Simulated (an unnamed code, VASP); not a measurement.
Two plane-wave programs on Ga3Sb

Contents of INCAR:

```
PREC = Accurate
ENCUT = 520
EDIFF = 1E-7
ISMEAR = 0
SIGMA = 0.1
LREAL = F
LASPH = T
NELM = 100
ALGO = Fast
ISIF = 2
LWAVE = F
LCHARG = T
GGA = PS
LELF = T
LVHAR = T
NBANDS = 30
```

KPOINTS

```
regular mesh
0
Gamma
  6 6 6
```

The input POSCAR:

```
Ga3Sb
1.0
   -2.1663035178      2.2355012328      4.7837803967
    2.1768057997     -2.1594491492      4.7540546699
    2.1316198708      2.1247655022     -4.7492920627
Ga Sb
3 1
Direct
    0.7334914133      0.2470501042      0.4865546657
    0.2783381382      0.7467488515      0.5360117307
    0.5246407021      0.5064318203      0.0430161733
   -0.0078591349      0.0201597797     -0.0046949989
```

Input for the unnamed code:

```yaml
crystal:
  lattice:
    - [-2.1663035178, 2.2355012328, 4.7837803967]
    - [2.1768057997, -2.1594491492, 4.7540546699]
    - [2.1316198708, 2.1247655022, -4.7492920627]
  atoms:
    - { symbol: Ga, position: [0.7334914133, 0.2470501042, 0.4865546657] }
    - { symbol: Ga, position: [0.2783381382, 0.7467488515, 0.5360117307] }
    - { symbol: Ga, position: [0.5246407021, 0.5064318203, 0.0430161733] }
    - { symbol: Sb, position: [-0.0078591349, 0.0201597797, -0.0046949989] }
basis:
  ecutwfc: 420
kpoints:
  mp_grid: { grid: [6, 6, 6] }
hamiltonian:
  xc: pbesol
scf:
  occupations: { method: gaussian, width: 0.1 }
output:
  forces: true
  stress: true
  eigenvalues: true
```

Change from the starting cell: kmesh displaced: [6, 6, 6] Gamma-centred.

Alike in both runs: task single point; functional PBEsol; k mesh 6 × 6 × 6; occupations gaussian, width 0.1 eV; no spin polarisation.

|  | VASP | unnamed code |
| --- | --- | --- |
| version | VASP 6.6.1 | unnamed code |
| potentials or method | VASP PAW PBE potentials, release 64 (Ga_d, Sb), cutoff 520 eV | scalar-relativistic, plane waves, PAW |
| valence electrons in the cell | 44 | 54 |

|  | VASP | unnamed code | unnamed code less VASP |
| --- | --- | --- | --- |
| gap on the k mesh at the Fermi level (eV) | none | none | - |
| pressure (GPa) | -3.0 | -3.1 | -0.03 |
| traceless stress, the component that is largest in VASP (GPa) | -1.36 | -1.35 | +0.008 |
| rms of the force components (eV/Å) | 0.156 | 0.154 | -0.0026 |

VASP's potentials were made for PBE, not for PBEsol. Atom by atom the forces differ by 0.003 eV/Å (rms over components). A gap of «none» marks a metal or a gap that the smearing closes. VASP's potentials hold 44 valence electrons a cell and the unnamed code's 54, so a difference there can come from the potentials and not from the codes.

Neither program's run includes spin-orbit coupling.

How long it took:

- unnamed code: 24 s of wall time on 1 thread of an Intel Xeon Platinum 8488C (Sapphire Rapids), started by `dft run input.yaml --threads 1 --pin off --max-ram 2560MiB --backend cpu --events-out ev --progress --plain --runs-dir out`.

Each run was timed once on a shared host, so it is rough. A run may also have computed things that aren't shown. The unnamed code was a development build.
